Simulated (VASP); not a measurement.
**ZrZn: single point with LDA**

The system is ZrZn.

```xyz
2
Lattice="3.3360 0.0000 0.0000 0.0000 3.3360 0.0000 0.0000 0.0000 3.3360" Properties=species:S:1:pos:R:3 pbc="T T T"
Zr    1.6680    1.6680    1.6680
Zn    0.0000    0.0000    0.0000
```

```json
{"Program": "VASP 6.6.1", "Task": "single point", "Functional": "LDA", "Potentials or basis": "VASP PAW LDA potentials, release 64 (Zr_sv, Zn)", "Cutoff": "500 eV", "k mesh": "9 × 9 × 9", "Occupations": "methfessel-paxton, width 0.039 eV", "Spin": "no spin polarisation"}
```

```json
{
  "Pressure": "-7.3 GPa"
}
```

Levels at points of the mesh, in eV from the Fermi level:
| k point | band 8 | band 9 | band 10 | band 11 | band 12 | band 13 | band 14 | band 15 | band 16 | band 17 |
| --- | --- | --- | --- | --- | --- | --- | --- | --- | --- | --- |
| (0.00, 0.00, 0.00) | -6.99 | -6.99 | -6.99 | -0.81 | -0.81 | 3.47 | 3.47 | 3.47 | 5.51 | 5.51 |

Run time: 20 s on 1 thread of Intel Xeon 8259CL (shared host), peak memory 0.14 GiB.

Caveat: the cell stands under tension.
